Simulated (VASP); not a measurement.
## InGa3As4: single point with PBE

Crystal: InGa3As4.

```
In Ga As
1.0
     4.16060    0.00000    0.00000
     0.00000    8.35616    0.00000
     0.00000    0.00000    5.80365
In Ga As
1 3 4
Direct
  0.50000 0.50000 0.50233
  0.00000 0.24317 0.99982
  0.50000 0.00000 0.50034
  0.00000 0.75683 0.99982
  0.50000 0.23651 0.75951
  0.00000 0.00000 0.25818
  0.50000 0.76349 0.75951
  0.00000 0.50000 0.22049
```

The cell was generated, and may not be a known phase.

* Program: VASP 6.6.1
* Task: single point
* Functional: PBE
* Potentials or basis: VASP PAW PBE potentials, release 64 (In_d, Ga_d, As)
* Cutoff: 500 eV
* k mesh: 4 × 2 × 3
* Occupations: gaussian, width 0.2 eV
* Spin: no spin polarisation

```json
{
 "Pressure": "0.2 GPa",
 "Largest force": "0.079 eV/Å",
 "Band gap on the k mesh": "0.02 eV"
}
```

Forces in eV/Å, atoms in the order of the input:
```
In   0.000  0.000 -0.050
Ga   0.000 -0.060  0.040
Ga   0.000  0.000  0.025
Ga   0.000  0.060  0.040
As   0.000  0.077 -0.014
As   0.000  0.000 -0.074
As   0.000 -0.077 -0.014
As   0.000  0.000  0.047
```

Stress tensor (GPa, compression positive):
```
0.29 0.00 0.00
0.00 0.18 0.00
0.00 0.00 0.12
```

Levels at points of the mesh, in eV from the valence-band top:
```csv
k point,band 33,band 34,band 35,band 36,band 37,band 38,band 39,band 40
"(0.00, 0.00, 0.00)",-1.00,-0.15,-0.04,0.00,0.02,1.45,1.61,2.23
"(0.50, 0.00, 0.00)",-2.31,-2.26,-1.32,-1.00,1.55,1.62,1.71,1.90
"(0.00, 0.50, 0.00)",-1.24,-1.06,-0.43,-0.11,1.64,1.71,1.78,2.53
"(0.50, 0.50, 0.00)",-2.35,-2.26,-2.17,-1.95,2.35,2.73,2.75,2.79
```

Run time: 3.6 min on 1 thread of Intel Xeon 8481C, with other jobs on the host, peak memory 0.32 GiB.

Caveat: the smearing spreads over this small gap; semilocal functionals underestimate gaps, and a narrow one can read as zero; spin-orbit coupling is left out, which moves the levels of the heavy elements.
